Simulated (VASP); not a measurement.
# Ag (Fm-3m) in VASP: notebook, part 2 of 2

VASP 6.6.1. The steps go on from the part before.

## (3) Relaxation of cell and atoms, LDA

Contents of INCAR:

```
SYSTEM = Ag
ALGO = Normal ; EDIFF = 1E-7
EDIFFG = -0.005 ; ENCUT = 500
GGA = CA ; GGA_COMPAT = .FALSE.
IBRION = 2 ; ISIF = 3
ISMEAR = -1 ; LASPH = .TRUE.
LCHARG = .FALSE. ; LREAL = .FALSE.
LWAVE = .FALSE. ; NELM = 120
NELMIN = 4 ; NSW = 60
PREC = Accurate ; SIGMA = 0.05
```

Contents of KPOINTS:

```
k-points
0
G
  19 19 19
  0 0 0
```

Contents of POSCAR:

```
Ag
1.0
    0.0000000000      1.9996666111      1.9996666111
    1.9996666111      0.0000000000      1.9996666111
    1.9996666111      1.9996666111      0.0000000000
Ag
1
Direct
    0.0000000000      0.0000000000      0.0000000000
```

Potentials or basis: VASP PAW LDA potentials, release 64 (Ag).

Command:

```console
cat potpaw_LDA.64/Ag/POTCAR > POTCAR
mpirun -np 1 vasp_std > vasp.out
```

OUTCAR:

```text
SYSTEM = Ag
   EDIFF = 1E-7
   EDIFFG = -0.005
   ENCUT = 500
   GGA = CA
   IBRION = 2
   ISIF = 3
   ISMEAR = -1
   LASPH = .TRUE.
   LREAL = .FALSE.
   NELM = 120
   NELMIN = 4
   NSW = 60
   PREC = Accurate

 ion  position               nearest neighbor table
   1  0.000  0.000  0.000-

  LATTYP: Found a face centered cubic cell.
 ALAT       =     3.9993332222

  Lattice vectors:

 A1 = (   0.0000000000,   1.9996666111,   1.9996666111)
 A2 = (   1.9996666111,   0.0000000000,   1.9996666111)
 A3 = (   1.9996666111,   1.9996666111,   0.0000000000)

Analysis of symmetry for initial positions (statically):
=====================================================================
 Subroutine PRICEL returns:
 Original cell was already a primitive cell.

 Routine SETGRP: Setting up the symmetry group for a
 face centered cubic supercell.

 Subroutine GETGRP returns: Found 48 space group operations
 (whereof 48 operations were pure point group operations)
 out of a pool of 48 trial point group operations.

The static configuration has the point symmetry O_h .

Analysis of symmetry for dynamics (positions and initial velocities):
=====================================================================
 Subroutine PRICEL returns:
 Original cell was already a primitive cell.

 Routine SETGRP: Setting up the symmetry group for a
 face centered cubic supercell.

 Subroutine GETGRP returns: Found 48 space group operations
 (whereof 48 operations were pure point group operations)
 out of a pool of 48 trial point group operations.

The dynamic configuration has the point symmetry O_h .

 Subroutine INISYM returns: Found 48 space group operations
 (whereof 48 operations are pure point group operations),
 and found     1 'primitive' translations

----------------------------------------------------------------------------------------

                                     Primitive cell

  volume of cell :      15.9920

  direct lattice vectors                    reciprocal lattice vectors
     0.000000000  1.999666611  1.999666611    -0.250041681  0.250041681  0.250041681
     1.999666611  0.000000000  1.999666611     0.250041681 -0.250041681  0.250041681
     1.999666611  1.999666611  0.000000000     0.250041681  0.250041681 -0.250041681

  length of vectors
     2.827955642  2.827955642  2.827955642     0.433084895  0.433084895  0.433084895

  position of ions in fractional coordinates (direct lattice)
     0.000000000  0.000000000  0.000000000

  ion indices of the primitive-cell ions
   primitive index   ion index
                 1           1

----------------------------------------------------------------------------------------

 KPOINTS: k-points

Automatic generation of k-mesh.
 Grid dimensions read from file:
 generate k-points for:   19   19   19

 Generating k-lattice:

[... 44 lines left out ...]
   number of dos      NEDOS =    301   number of ions     NIONS =      1
   total plane-waves  NPLWV =  13824
   dimension x,y,z NGX =    24 NGY =   24 NGZ =   24
   dimension x,y,z NGXF=    48 NGYF=   48 NGZF=   48
   ions per type =               1
   NGX,Y,Z   is equivalent  to a cutoff of  14.11, 14.11, 14.11 a.u.
   NGXF,Y,Z  is equivalent  to a cutoff of  28.22, 28.22, 28.22 a.u.
 SYSTEM =  Ag
   PREC   = accura    normal or accurate (medium, high low for compatibility)
   ISTART =      0    job   : 0-new  1-cont  2-samecut
   ICHARG =      2    charge: 1-file 2-atom 10-const
   ISPIN  =      1    spin polarized calculation?
   LNONCOLLINEAR =      F non collinear calculations
   LSORBIT =      F    spin-orbit coupling
   LASPH  =      T    aspherical Exc in radial PAW
   ENCUT  =  500.0 eV  36.75 Ry    6.06 a.u.   5.16  5.16  5.16*2*pi/ulx,y,z
   NELM   =    120;   NELMIN=  4; NELMDL= -5     # of ELM steps
   EDIFF  = 0.1E-06   stopping-criterion for ELM
   LREAL  =      F    real-space projection
   EDIFFG = -.5E-02   stopping-criterion for IOM
   NSW    =     60    number of steps for IOM
   IBRION =      2    ionic relax: 0-MD 1-quasi-New 2-CG
   NFREE  =      1    steps in history (QN), initial steepest desc. (CG)
   ISIF   =      3    stress and relaxation
   ISYM   =      2    0-nonsym 1-usesym 2-fastsym
   POTIM  = 0.5000    time-step for ionic-motion
   TEBEG  =    0.0;   TEEND  =   0.0 temperature during run
   PSTRESS=    0.0 pullay stress
   NELECT =      11.0000    total number of electrons
   NUPDOWN=      -1.0000    fix difference up-down
   EMIN   =  10.00;   EMAX   =-10.00  energy-range for DOS
   EFERMI =   0.00;   METHOD = LEGACY
   ISMEAR =    -1;   SIGMA  =   0.05  broadening in eV -4-tet -1-fermi 0-gaus
   EFERMI_NEDOS =   21; number of points for ismear=-14 and -15
   IALGO  =     38    algorithm
   IMIX   =      4    mixing-type and parameters
     AMIX     =   0.40;   BMIX     =  1.00
     AMIX_MAG =   1.60;   BMIX_MAG =  1.00
  volume/ion in A,a.u.               =      15.99       107.92
  Fermi-wavevector in a.u.,A,eV,Ry     =   1.445123  2.730886 28.414140  2.088380
  Thomas-Fermi vector in A             =   2.563340
   LORBIT       =      0    0 simple, 1 ext, 2 COOP (PROOUT), +10 PAW based schemes
   GGA     = CA    functional components
   LHFCALC =     F    Hartree Fock is set to
   AEXX    =    0.0000 exact exchange contribution
   IVDW    =     0    specifies the selected vdW correction
   LEPSILON=     F    determine dielectric tensor
   LRPA    =     F    only Hartree local field effects (RPA)
 conjugate gradient relaxation of ions
 non-spin polarized calculation
  energy-cutoff  :      500.00
  volume of cell :       15.99
 maximum number of plane-waves:       419
 NGX is ok and might be reduce to    24

--------------------------------------- Ionic step        1  -------------------------------------------

 number of electron      11.0000002 magnetization

 Free energy of the ion-electron system (eV)
  ---------------------------------------------------
  ext. energy  EPLUGINS =         0.00000000
  ---------------------------------------------------
  free energy    TOTEN  =        -3.78032163 eV

  energy without entropy =       -3.77693620  energy(sigma->0) =       -3.77862891

------------------------ aborting loop because EDIFF is reached ----------------------------------------

  FORCE on cell =-STRESS in cart. coord.  units (eV):
  Direction    XX          YY          ZZ          XY          YZ          ZX
  --------------------------------------------------------------------------------------
  -------------------------------------------------------------------------------------
  Total        0.0268293      0.0268293      0.0268293     -0.0000000     -0.0000000      0.0000000
  in kB        2.6879220      2.6879220      2.6879220     -0.0000000     -0.0000000      0.0000000
  external PRESSURE =       2.6879220 kB  Pullay stress =       0.0000000 kB
[... 57 lines left out ...]
--------------------------------------- Ionic step        3  -------------------------------------------

 number of electron      11.0000002 magnetization

 Free energy of the ion-electron system (eV)
  ---------------------------------------------------
  ext. energy  EPLUGINS =         0.00000000
  ---------------------------------------------------
  free energy    TOTEN  =        -3.78034853 eV

  energy without entropy =       -3.77694758  energy(sigma->0) =       -3.77864806

 E-fermi :   9.1272     XC(G=0): -12.9533

 val. band max:        9.1003564206   @ k =  -0.3684   0.1579   0.0000
 cond. band min:       9.1345053372   @ k =  -0.2632   0.2632   0.0526
 fundamental gap:      0.0341489166
 Fermi energy:         9.1271884526

 k-point     1 :       0.0000    0.0000    0.0000
  band No.  band energies     occupation
      1       0.7548      2.00000
      2       4.0382      2.00000
      3       4.0382      2.00000
      4       4.0382      2.00000
      5       5.2143      2.00000
      6       5.2143      2.00000
      7      25.1882      0.00000
      8      29.0651      0.00000
      9      29.0651      0.00000
[... 265 lines left out ...]
 k-point    24 :      -0.2632    0.0526    0.0000
  band No.  band energies     occupation
      1       2.4002      2.00000
      2       4.1895      2.00000
      3       4.2725      2.00000
      4       4.4847      2.00000
      5       5.3089      2.00000
      6       5.7605      2.00000
      7      19.4949      0.00000
      8      25.4261      0.00000
      9      27.9262      0.00000

 [... further k-points ...]

------------------------ aborting loop because EDIFF is reached ----------------------------------------

  FORCE on cell =-STRESS in cart. coord.  units (eV):
  Direction    XX          YY          ZZ          XY          YZ          ZX
  --------------------------------------------------------------------------------------
  -------------------------------------------------------------------------------------
  Total       -0.0008793     -0.0008793     -0.0008793      0.0000000      0.0000000     -0.0000000
  in kB       -0.0879198     -0.0879198     -0.0879198      0.0000000      0.0000000     -0.0000000
  external PRESSURE =      -0.0879198 kB  Pullay stress =       0.0000000 kB
[... 16 lines left out ...]
  FREE ENERGIE OF THE ION-ELECTRON SYSTEM (eV)
  ---------------------------------------------------
  free  energy   TOTEN  =        -3.7803485299 eV

  energy  without entropy=       -3.7769475816  energy(sigma->0) =       -3.77864806

 reached required accuracy - stopping structural energy minimisation
```

OSZICAR:

```text
N       E                     dE             d eps       ncg     rms          rms(c)
DAV:   1     0.418724792529E+02    0.41872E+02   -0.56132E+03  4080   0.107E+03
DAV:   2    -0.375295622649E+01   -0.45625E+02   -0.43632E+02  4066   0.206E+02
[... 16 lines left out ...]
   2 F= -.37803240E+01 E0= -.37786161E+01  d E =-.241002E-05
       N       E                     dE             d eps       ncg     rms          rms(c)
DAV:   1    -0.378091615142E+01   -0.59215E-03   -0.10610E-02  4024   0.128E+00    0.152E-01
DAV:   2    -0.378036447678E+01    0.55167E-03   -0.24926E-03  4012   0.551E-01    0.486E-02
DAV:   3    -0.378035204813E+01    0.12429E-04   -0.25408E-05  4089   0.511E-02    0.317E-02
DAV:   4    -0.378034852366E+01    0.35245E-05   -0.48135E-06  4184   0.194E-02    0.157E-03
DAV:   5    -0.378034852988E+01   -0.62278E-08   -0.42120E-08  3053   0.230E-03
   3 F= -.37803485E+01 E0= -.37786481E+01  d E =-.269035E-04
```

CONTCAR:

```text
Ag
   1.00000000000000
    -0.0000000000000000    2.0009681979283012    2.0009681979283012
     2.0009681979283012    0.0000000000000000    2.0009681979283012
     2.0009681979283012    2.0009681979283012   -0.0000000000000000
  Ag
     1
Direct
     0.0000000000000000    0.0000000000000000    0.0000000000000000

  0.00000000E+00  0.00000000E+00  0.00000000E+00
```

Run time: 49 s. Hardware: 1 thread of Intel Xeon (Emerald Rapids), shared host; peak memory 0.15 GiB.

Results:

| Property | Result |
| --- | --- |
| Free energy | -3.7803 eV |
| Relaxed volume | 16.02 Å³/atom |
| Relaxed cell | a = 2.830 Å, b = 2.830 Å, c = 2.830 Å, α = 60.00°, β = 60.00°, γ = 60.00° |
| Space group after relaxing (to 0.1 Å) | Fm-3m (No. 225) |
| Energy gained by relaxing | 0.0 meV/atom |
| Ionic steps | 3 |
| Pressure after relaxing | 0.0 GPa |
| Band gap on the k mesh | zero (an odd number of electrons rules out a gap without spin polarisation) |

Final structure:
```
CELL_PARAMETERS angstrom
0.00000 2.00097 2.00097
2.00097 0.00000 2.00097
2.00097 2.00097 0.00000
ATOMIC_POSITIONS crystal
Ag 0.00000 0.00000 0.00000
```

Levels at points of the mesh, in eV from the Fermi level:
| k point | band 4 | band 5 | band 6 | band 7 | band 8 | band 9 |
| --- | --- | --- | --- | --- | --- | --- |
| (0.00, 0.00, 0.00) | -5.09 | -3.91 | -3.91 | 16.06 | 19.94 | 19.94 |

The gap in the log of VASP goes by the Fermi energy; the results here count the filled bands.